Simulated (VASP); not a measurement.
Input of a VASP 6.6.1 run:

INCAR

```
PREC = Accurate
ENCUT = 520
EDIFF = 1E-7
ISMEAR = 0
SIGMA = 0.03
LREAL = False
LASPH = True
NELM = 60
ALGO = Normal
ISIF = 2
LWAVE = False
LCHARG = False
GGA = PS
IVDW = 12
NBANDS = 16
```

File KPOINTS:

```
Automatic mesh
0
Gamma
  12 12 8
```

POSCAR

```
Se
1.0
    4.0753478870      0.0000000000      0.0000000000
   -2.0376739435      3.5293547994      0.0000000000
    0.0000000000      0.0000000000      4.6719788176
Se
3
Direct
    0.3254191799      0.0000000000      0.3333333333
    0.0000000000      0.3254191799      0.6666666667
    0.6745808201      0.6745808201      0.0000000000
```

Potentials or basis: VASP PAW PBE potentials, release 64 (Se).

Launch:

```sh
$ cat potpaw_PBE.64/Se/POTCAR > POTCAR
$ mpirun -np 1 vasp_std > vasp.out
```

Question: Predict the pressure.

Answer: -5.1 GPa.

Question: Predict the dispersion energy per atom.

Answer: -0.335 eV.

Stress tensor (GPa, compression positive):
```
-5.43  0.00  0.00
 0.00 -5.43  0.00
 0.00  0.00 -4.44
```

Caveat: the cell stands under tension; the PAW data sets were made with another functional, which shifts forces and pressure a little.

Timing: the PBEsol+D3(BJ) single point behind this (3 atoms in its input) needed 45 s on one MPI rank of Intel Xeon 6975P-C (Granite Rapids). The host was shared with other jobs, which can slow a run.
